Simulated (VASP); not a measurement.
Sb3Pt: single point with PBE

Sb3Pt:

```
CELL_PARAMETERS angstrom
0.00000 3.60865 3.60865
3.60865 0.00000 3.60865
3.60865 3.60865 0.00000
ATOMIC_POSITIONS crystal
Sb 0.25000 0.25000 0.25000
Sb 0.75000 0.75000 0.75000
Sb 0.00000 0.00000 0.00000
Pt 0.50000 0.50000 0.50000
```

The cell was generated, and may not be a known phase.

```json
{
 "Program": "VASP 6.6.1",
 "Task": "single point",
 "Functional": "PBE",
 "Potentials or basis": "VASP PAW PBE potentials, release 64 (Sb, Pt)",
 "Cutoff": "500 eV",
 "k mesh": "4 × 4 × 4",
 "Occupations": "gaussian, width 0.1 eV",
 "Spin": "no spin polarisation"
}
```

| Property | Result |
| --- | --- |
| Pressure | -0.2 GPa |
| Band gap on the k mesh | zero (an odd number of electrons rules out a gap without spin polarisation) |

Levels at points of the mesh, in eV from the Fermi level:
```csv
k point,band 8,band 9,band 10,band 11,band 12,band 13,band 14,band 15,band 16,band 17
"(0.00, 0.00, 0.00)",-2.64,-2.62,-2.62,-2.62,0.04,0.04,0.04,0.49,0.49,0.49
"(0.50, 0.00, 0.00)",-2.73,-2.36,-2.36,-1.50,-0.99,-0.99,0.65,1.49,3.58,3.58
"(0.50, 0.50, 0.00)",-2.86,-2.46,-2.16,-1.66,1.08,1.98,1.98,2.23,2.75,2.75
```

Run time: 28 s on 1 thread of Intel Xeon 8481C, with other jobs on the host, peak memory 0.24 GiB.

Caveat: the k points lie up to 0.38 Å⁻¹ apart, too coarse for converged energies and pressures of a metal; spin-orbit coupling is left out, which moves the levels of the heavy elements; an odd number of electrons without spin polarisation forces a metal; a magnetic or distorted state may lie lower.
